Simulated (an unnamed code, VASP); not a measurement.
# Sn2Ge: VASP beside the unnamed code

```
CELL_PARAMETERS angstrom
-2.85000 2.85000 4.60000
2.85000 -2.85000 4.60000
2.85000 2.85000 -4.60000
ATOMIC_POSITIONS crystal
Sn 0.41670 0.91670 0.50000
Sn 0.08330 0.58330 0.50000
Sn 0.66670 0.66670 0.00000
Sn 0.33330 0.33330 0.00000
Ge 0.00000 0.00000 0.00000
Ge 0.75000 0.25000 0.50000
```

Alike in both runs: task relaxation of cell and atoms; functional PBE; k mesh 4 × 4 × 4; occupations gaussian, width 0.2 eV; no spin polarisation.

|  | VASP | unnamed code |
| --- | --- | --- |
| version | VASP 6.6.1 | unnamed code |
| potentials or method | VASP PAW PBE potentials, release 64 (Sn_d, Ge_d) | scalar-relativistic, plane waves, PAW |
| plane-wave cutoff (eV) | 600 | 420 |
| valence electrons in the cell | 84 | 84 |

The unnamed code gave:

```
gap on the k mesh at the Fermi level, each at its own relaxed structure (eV)  : none
relaxed volume (Å³/atom)                                                      : 25.26
relaxed length of the cell vector where the two differ most in proportion (Å) : 6.191
```

Q: Which values does VASP return?

A: gap on the k mesh at the Fermi level, each at its own relaxed structure (eV): none; relaxed volume (Å³/atom): 25.36; relaxed length of the cell vector where the two differ most in proportion (Å): 6.205.

A gap of «none» marks a metal or a gap that the smearing closes.

The k mesh is coarse, so the values compare programs but aren't converged.

Cost of the runs:

- unnamed code: 32 s of wall time on 1 thread of an Intel Xeon at 2.7 GHz, started by `dft run input.yaml --threads 1 --pin off --max-ram 2560MiB --backend cpu --events-out ev --progress --plain --runs-dir out`.

Each run was timed once on a host shared with other jobs, which can slow it. The unnamed code's time covers its whole relaxation, of 5 steps. The unnamed code was a development build. These times show the scale of the cost.
